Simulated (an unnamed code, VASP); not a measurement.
## C: VASP beside the unnamed code

Contents of INCAR:

```
SYSTEM = C
PREC = Accurate
ENCUT = 600
EDIFF = 1E-6
ISMEAR = 0
SIGMA = 0.1
LREAL = .False.
LASPH = .True.
NELM = 60
ALGO = Normal
ISIF = 3
LWAVE = .False.
LCHARG = .False.
GGA = PE
IBRION = 2
NSW = 80
EDIFFG = -0.05
```

KPOINTS

```
Automatic mesh
0
Gamma
  8 8 8
  0 0 0
```

POSCAR

```
C
1.0
    0.0000000000      2.1557119985      2.1557119985
    2.1557119985      0.0000000000      2.1557119985
    2.1557119985      2.1557119985      0.0000000000
C
2
Direct
    0.2500000000      0.2500000000      0.2500000000
    0.0000000000      0.0000000000      0.0000000000
```

Input for the unnamed code:

```yaml
crystal:
  lattice:
    - [0.0, 2.1557119985, 2.1557119985]
    - [2.1557119985, 0.0, 2.1557119985]
    - [2.1557119985, 2.1557119985, 0.0]
  atoms:
    - { symbol: C, position: [0.25, 0.25, 0.25] }
    - { symbol: C, position: [0.0, 0.0, 0.0] }
basis:
  ecutwfc: 420
kpoints:
  mp_grid: { grid: [8, 8, 8] }
hamiltonian:
  xc: pbe
scf:
  occupations: { method: gaussian, width: 0.1 }
output:
  forces: true
  stress: true
  eigenvalues: true
relax:
  adjacent_minimum: "off"
  f_tol: 0.05
  max_steps: 60
  cell: { stress_tol: 0.5 }
```

Alike in both runs: task relaxation of cell and atoms; functional PBE; k mesh 8 × 8 × 8; occupations gaussian, width 0.1 eV; no spin polarisation.

|  | VASP | unnamed code |
| --- | --- | --- |
| version | VASP 6.6.1 | unnamed code |
| potentials or method | VASP PAW PBE potentials, release 64 (C), cutoff 600 eV | scalar-relativistic, plane waves, PAW |
| valence electrons in the cell | 8 | 8 |

|  | VASP | unnamed code | unnamed code less VASP |
| --- | --- | --- | --- |
| gap on the k mesh at the Fermi level, each at its own relaxed structure (eV) | 4.13 | 4.13 | +0.001 |
| relaxed volume (Å³/atom) | 5.69 | 5.70 | +0.010 |
| relaxed cell length with the largest relative difference (Å) | 2.524 | 2.526 | +0.0015 |

Noted on VASP's run: the volume moved by over 15 %.

Run times:

- unnamed code: 4.3 s of wall time on 1 thread of an Arm Neoverse V1, started by `dft run input.yaml --threads 1 --pin off --max-ram 2560MiB --backend cpu --events-out ev --progress --plain --runs-dir out`.

Each time is that of a single run on a host shared with other jobs, which can slow it. The unnamed code's time covers its whole relaxation, of 9 steps. The unnamed code was a development build.
